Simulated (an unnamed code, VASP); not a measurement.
## Two plane-wave programs on TlZn6

```
Zn Tl
1.0
     6.07967    0.00000    0.00000
     0.00000    6.07967    0.00000
     0.00000    0.00000    6.07967
Zn Tl
6 1
Direct
  0.19401 0.50000 0.50000
  0.50000 0.19401 0.50000
  0.80599 0.50000 0.50000
  0.50000 0.80599 0.50000
  0.50000 0.50000 0.19401
  0.50000 0.50000 0.80599
  0.00000 0.00000 0.00000
```

Change from the starting cell: species swapped into the NdB6 type (Pm-3m, No. 221).

Alike in both runs: functional PBE; k mesh 4 × 4 × 4; occupations gaussian, width 0.1 eV; no spin polarisation.

The unnamed code relaxed the structure, and its values are those at the end. VASP's run is a single point on that final structure, the one shown.

```csv
,VASP,unnamed code
version,VASP 6.6.1,unnamed code
potentials or method,"VASP PAW PBE potentials, release 64 (Zn, Tl_d), cutoff 500 eV","scalar-relativistic, plane waves, PAW"
valence electrons in the cell,85,85
```

```csv
,VASP,unnamed code,unnamed code less VASP
gap on the k mesh at the Fermi level (eV),none,none,-
pressure (GPa),0.1,0.0,-0.12
```

A gap of «none» marks a metal or a gap that the smearing closes.

Neither program's run includes spin-orbit coupling.

Run times:

|  | unnamed code | VASP |
| --- | --- | --- |
| wall time | 42 s | not given |
| run on | 1 thread | 1 core |
| processor | Intel Xeon 6975P-C (Granite Rapids) | Intel Xeon Platinum 8559C (Emerald Rapids) |
| launch command | `dft run input.yaml --threads 1 --pin off --max-ram 2048MiB --backend cpu --events-out ev --progress --plain --runs-dir out` | `mpirun -np 1 vasp_std > vasp.out` |

Each run was timed once on a host shared with other jobs, which can slow it. The unnamed code's time covers its whole relaxation, of 12 steps. The unnamed code was a development build. These times show the scale of the cost.
